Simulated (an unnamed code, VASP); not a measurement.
**Two plane-wave programs on B2O**

```
CELL_PARAMETERS angstrom
1.24386 0.71814 3.72966
-1.24386 0.71814 3.72966
0.00000 -1.43628 3.72966
ATOMIC_POSITIONS crystal
B 0.78146 0.78146 0.78146
B 0.21854 0.21854 0.21854
O 0.00000 0.00000 0.00000
```

Alike in both runs: functional PBE; k mesh 24 × 24 × 24; occupations gaussian, width 0.1 eV; no spin polarisation.

The unnamed code relaxed the structure, and its values are those at the end. VASP's run is a single point on that final structure, the one shown.

|  | VASP | unnamed code |
| --- | --- | --- |
| version | VASP 6.6.1 | unnamed code |
| potentials or method | VASP PAW PBE potentials, release 64 (B, O) | scalar-relativistic, plane waves, PAW |
| plane-wave cutoff (eV) | 520 | 420 |
| valence electrons in the cell | 12 | 12 |

|  | VASP | unnamed code | unnamed code less VASP |
| --- | --- | --- | --- |
| gap on the k mesh at the Fermi level (eV) | none | none | - |
| pressure (GPa) | 0.0 | 0.0 | +0.02 |

A gap of «none» marks a metal or a gap that the smearing closes.

How long it took:

|  | unnamed code | VASP |
| --- | --- | --- |
| wall time | 69 s | not given |
| run on | 1 thread | 1 core |
| processor | Intel Xeon 6975P-C (Granite Rapids) | AMD EPYC 7R13 (Zen 3) |
| launch command | `dft run input.yaml --threads 1 --pin off --max-ram 2560MiB --backend cpu --events-out ev --progress --plain --runs-dir out` | `mpirun -np 1 vasp_std > vasp.out` |

Each time is that of a single run on a host shared with other jobs, which can slow it. The unnamed code's time covers its whole relaxation, of 7 steps. The unnamed code was a development build.
